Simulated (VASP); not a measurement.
A run of VASP 6.6.1:

Contents of INCAR:

```
SYSTEM = TaRh3
ALGO = Normal
EDIFF = 1E-6
ENCUT = 400
GGA = PE
GGA_COMPAT = .False.
ISIF = 2
ISMEAR = -5
ISPIN = 2
LASPH = .True.
LCHARG = .False.
LDAU = .True.
LDAUJ = 0 0
LDAUL = -1 2
LDAUPRINT = 1
LDAUTYPE = 2
LDAUU = 0 2.12
LMAXMIX = 4
LORBIT = 11
LREAL = .False.
LWAVE = .False.
MAGMOM = 0 0 0 0
NBANDS = 40
NELM = 200
PREC = Accurate
SIGMA = 0.1
```

The input KPOINTS:

```
k-points
0
Gamma
  5 5 5
  0 0 0
```

File POSCAR:

```
TaRh3
1.0
    3.8658370000      0.0594100000     -0.0049570000
    0.0594100000      3.8917010000     -0.1342260000
   -0.0049570000     -0.1342260000      3.8562450000
Ta Rh
1 3
Direct
    0.0086040000      0.5162490000      0.5215850000
    0.5013960000      0.9855490000      0.4855000000
    0.5074620000      0.5065240000      0.9706560000
    0.9660360000      0.9843410000      0.9996310000
```

Potentials or basis: VASP PAW PBE potentials, release 64 (Ta_pv, Rh_pv).

The run is started by

```sh
$ cat potpaw_PBE.64/Ta_pv/POTCAR potpaw_PBE.64/Rh_pv/POTCAR > POTCAR
$ mpirun -np 1 vasp_std > vasp.out
```

Hardware: 1 thread of Oxide Virtual Turin-like Processor, on a shared host.

Problem. How long does it take, and how much memory?

Solution. It took 4.5 min on 1 thread of Oxide Virtual Turin-like Processor, with other jobs on the host, peak memory 0.24 GiB. Counts: scf iterations 17, k points 63.
